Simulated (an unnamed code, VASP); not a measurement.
**SnO2 in VASP and in the unnamed code**

POSCAR

```
SnO2
1.0
    0.0000000000      2.5393599245      2.5393599245
    2.5393599245      0.0000000000      2.5393599245
    2.5393599245      2.5393599245      0.0000000000
Sn O
1 2
Direct
    0.0000000000      0.0000000000      0.0000000000
    0.7500000000      0.7500000000      0.7500000000
    0.2500000000      0.2500000000      0.2500000000
```

File INCAR.step1:

```
SYSTEM = SnO2
PREC     = Accurate       ! precision mode
ENCUT    = 1480           ! plane-wave cutoff, eV
ISMEAR   = -1             ! smearing method
SIGMA    = 0.05           ! smearing width, eV
LREAL    = .False.        ! projectors in reciprocal space
LASPH    = .True.         ! aspherical terms in the spheres
NELM     = 120            ! most SCF steps
NBANDS   = 20             ! bands
GGA      = PE             ! functional
ALGO     = Normal         ! electronic algorithm
EDIFF    = 1E-5           ! SCF threshold, eV
LWAVE    = .True.         ! write WAVECAR
LCHARG   = .False.        ! write CHGCAR
GGA_COMPAT= .False.
```

Contents of INCAR.step2:

```
SYSTEM = SnO2
PREC     = Accurate       ! precision mode
ENCUT    = 1480           ! plane-wave cutoff, eV
EDIFF    = 1E-6           ! SCF threshold, eV
ISMEAR   = -1             ! smearing method
SIGMA    = 0.05           ! smearing width, eV
LREAL    = .False.        ! projectors in reciprocal space
LASPH    = .True.         ! aspherical terms in the spheres
NELM     = 120            ! most SCF steps
ALGO     = Normal         ! electronic algorithm
ISIF     = 2              ! what is computed and relaxed
LWAVE    = .False.        ! write WAVECAR
LCHARG   = .False.        ! write CHGCAR
METAGGA  = R2SCAN         ! meta-GGA
LMIXTAU  = .True.       
NBANDS   = 20             ! bands
ISTART   = 1            
GGA_COMPAT= .False.
```

KPOINTS

```
Automatic mesh
0
Gamma
  9 9 9
  0 0 0
```

Contents of input.yaml:

```yaml
crystal:
  lattice:
    - [0.0, 2.5393599245, 2.5393599245]
    - [2.5393599245, 0.0, 2.5393599245]
    - [2.5393599245, 2.5393599245, 0.0]
  atoms:
    - { symbol: Sn, position: [0.0, 0.0, 0.0] }
    - { symbol: O, position: [0.75, 0.75, 0.75] }
    - { symbol: O, position: [0.25, 0.25, 0.25] }
hamiltonian:
  xc: r2scan
  pseudopotentials: { kind: paw }
kpoints:
  mp_grid: { grid: [9, 9, 9] }
scf:
  occupations: { method: fermi_dirac, width: 0.05 }
output:
  forces: true
  stress: true
  eigenvalues: true
```

Alike in both runs: task single point; functional r2SCAN; k mesh 9 × 9 × 9; occupations fermi-dirac, width 0.05 eV; no spin polarisation.

|  | VASP | unnamed code |
| --- | --- | --- |
| version | VASP 6.6.1 | unnamed code |
| potentials or method | VASP PAW PBE potentials, release 64 (Sn_d, O_h) | unnamed-code PAW |
| plane-wave cutoff (eV) | 1480 | 500 |
| valence electrons in the cell | 26 | 26 |

|  | VASP | unnamed code | unnamed code less VASP |
| --- | --- | --- | --- |
| gap on the k mesh at the Fermi level (eV) | 0.88 | 0.85 | -0.023 |
| least direct gap on the mesh (eV) | 2.21 | 2.18 | -0.026 |
| pressure (GPa) | -0.4 | -1.5 | -1.12 |

VASP's potentials were made for PBE, not for r2SCAN. With one functional, cell and mesh, what is left measures potentials, basis and numerics.

Noted on the unnamed code's run: odd divisions of the mesh miss points on the zone boundary, where band edges often lie, so the gap on the mesh can be too wide.

Cost of the runs:

- unnamed code: 2.3 s of wall time on 2 threads of an Arm Neoverse V1, started by `dft run input.yaml --threads 2 --pin off --max-ram 5632MiB --backend cpu --events-out ev --progress --plain --runs-dir out`.

Each time is that of a single run on a shared host, so it is rough. A run may also have computed things that aren't shown. The unnamed code was a development build. These times show the scale of the cost.
